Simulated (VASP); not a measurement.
Set up this calculation in VASP 6.6.1, as the native input.

```yaml
Task: single point
Functional: HSE06
Potentials_or_basis: VASP PAW PBE potentials, release 64 (Ga_d)
Cutoff: 520 eV
k_mesh: 4 × 4 × 3
Occupations: fermi-dirac, width 0.05 eV
Spin: non-collinear spin, zero start, spin-orbit coupling
Starting_moments: "[[0.0, 0.0, 0.0], [0.0, 0.0, 0.0]] μB"
Dipole_correction: no
Grid_for_exact_exchange_PRECFOCK: Normal
Further_INCAR_settings: ALGO = Normal; EDIFF = 1e-06; NBANDS = 38
Share_of_exact_exchange: 0.25
Screening_parameter: 0.2079 1/Å
```

The system is Ga.

```
Ga
1.0
     2.77842    0.00000    0.00000
     0.00000    3.28161    0.00000
    -1.34343    0.00000    3.99027
Ga
2
Direct
  0.13460 0.75000 0.77017
  0.86540 0.25000 0.22983
```

One way to write it, as run:

POSCAR

```
Ga
1.0
    2.7784220849      0.0000000000      0.0000000000
    0.0000000000      3.2816087900      0.0000000000
   -1.3434310986      0.0000000000      3.9902731763
Ga
2
Direct
    0.1345962700      0.7500000000      0.7701668300
    0.8654037300      0.2500000000      0.2298331700
```

INCAR.step1

```
SYSTEM = Ga
PREC     = Accurate       ! precision mode
ENCUT    = 520            ! plane-wave cutoff, eV
EDIFF    = 1E-5           ! SCF threshold, eV
ISMEAR   = -1             ! smearing method
SIGMA    = 0.05           ! smearing width, eV
LREAL    = .FALSE.        ! projectors in reciprocal space
LASPH    = .TRUE.         ! aspherical terms in the spheres
NELM     = 150            ! most SCF steps
ALGO     = Normal         ! electronic algorithm
ISIF     = 2              ! what is computed and relaxed
LWAVE    = .TRUE.         ! write WAVECAR
MAGMOM   = 0 0 0 0 0 0    ! initial moments
LORBIT   = 11             ! projections on sites
LSORBIT  = .TRUE.         ! spin-orbit coupling
GGA_COMPAT= .FALSE.      
LORBMOM  = .TRUE.       
NBANDS   = 38             ! bands
GGA      = PE             ! functional
KPAR     = 2
```

INCAR.step2

```
SYSTEM = Ga
PREC     = Accurate       ! precision mode
ENCUT    = 520            ! plane-wave cutoff, eV
EDIFF    = 1E-6           ! SCF threshold, eV
ISMEAR   = -1             ! smearing method
SIGMA    = 0.05           ! smearing width, eV
LREAL    = .FALSE.        ! projectors in reciprocal space
LASPH    = .TRUE.         ! aspherical terms in the spheres
NELM     = 150            ! most SCF steps
ALGO     = Normal         ! electronic algorithm
ISIF     = 2              ! what is computed and relaxed
LWAVE    = .FALSE.        ! write WAVECAR
LCHARG   = .TRUE.         ! write CHGCAR
MAGMOM   = 0 0 0 0 0 0    ! initial moments
LORBIT   = 11             ! projections on sites
LSORBIT  = .TRUE.         ! spin-orbit coupling
GGA_COMPAT= .FALSE.      
LORBMOM  = .TRUE.       
GGA      = PE             ! functional
LHFCALC  = .TRUE.         ! exact exchange
HFSCREEN = 0.2079         ! screening, 1/A
PRECFOCK = Normal       
LVHAR    = .TRUE.       
NBANDS   = 38             ! bands
ISTART   = 1            
KPAR     = 2
```

KPOINTS

```
regular mesh
0
G
  4 4 3
  0 0 0
```

Potentials or basis: VASP PAW PBE potentials, release 64 (Ga_d).

Run with:

```console
$ cat potpaw_PBE.64/Ga_d/POTCAR > POTCAR
$ cp INCAR.step1 INCAR
$ mpirun -np 2 vasp_ncl > vasp.out
$ cp INCAR.step2 INCAR
$ mpirun -np 2 vasp_ncl > vasp.out
```

Results of the run:

```yaml
Pressure: 0.6 GPa
Largest_force: 0.202 eV/Å
Net_moment: 0.00 μB per cell
Valence_electrons_inside_the_program's_atomic_spheres: Ga 11.57
```

Caveat: the k points lie up to 0.60 Å⁻¹ apart; the PAW data sets were made with another functional, which shifts forces and pressure a little.

Wall time 60 min on 2 MPI ranks on Intel(R) Xeon(R) Platinum 8488C (Sapphire Rapids), on a shared host, peak memory 0.36 GiB a rank.
